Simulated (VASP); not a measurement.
Write the native input for VASP 6.6.1 that does the following.

```yaml
Task: single point
Functional: PBE
Potentials_or_basis: VASP PAW PBE potentials, release 64 (Ga_d, O)
Cutoff: 520 eV
k_mesh: 3 × 3 × 3
Occupations: fermi-dirac, width 0.05 eV
Spin: no spin polarisation
Dipole_correction: no
Further_INCAR_settings: ALGO = Normal; EDIFF = 1e-07; NBANDS = 55
```

The structure of Ga2O3 lies in POSCAR:

```
Ga2O3
1.0
    2.4912496600      1.4383236600      4.4776700000
   -2.4912496600      1.4383236600      4.4776700000
    0.0000000000     -2.8766473200      4.4776700000
Ga O
4 6
Direct
    0.3275383300      0.3730255000      0.4339260900
    0.1226850000      0.1996506100      0.1309869800
    0.6575711600      0.6681613400      0.6067828300
    0.8117986800      0.8606050300      0.8644208700
    0.5719675800      0.9374977000      0.2597667500
    0.2931015800      0.5446146900      0.8991745800
    0.9691647800      0.1972850700      0.5753189600
    0.4882741500      0.0028275800      0.7620414600
    0.7493726300      0.4250905300      0.0293894900
    0.0085261100      0.7912419500      0.4381919900
```

These files were run (other wordings do the same):

INCAR

```
SYSTEM = Ga2O3
PREC = Accurate
ENCUT = 520
EDIFF = 1E-7
ISMEAR = -1
SIGMA = 0.05
LREAL = .False.
LASPH = .True.
NELM = 100
ALGO = Normal
ISIF = 2
LWAVE = .False.
LCHARG = .False.
GGA = PE
NBANDS = 55
```

KPOINTS

```
Automatic mesh
0
Gamma
  3 3 3
  0 0 0
```

Potentials or basis: VASP PAW PBE potentials, release 64 (Ga_d, O).

Launch:

```console
$ cat potpaw_PBE.64/Ga_d/POTCAR potpaw_PBE.64/O/POTCAR > POTCAR
$ mpirun -np 1 vasp_std > vasp.out
```

Results of the run:

| Property | Result |
| --- | --- |
| Pressure | 21.6 GPa |
| Largest force | 6.684 eV/Å |
| Band gap on the k mesh | 1.80 eV |

Caveat: the k points lie up to 0.51 Å⁻¹ apart; forces of over 1 eV/Å act on the atoms, so gaps and moduli don't describe the material at rest.

Wall time 110 s on 1 thread of Intel(R) Xeon(R) Platinum 8259CL CPU @ 2.50GHz (Skylake/Cascade Lake), on a shared host, peak memory 0.26 GiB.
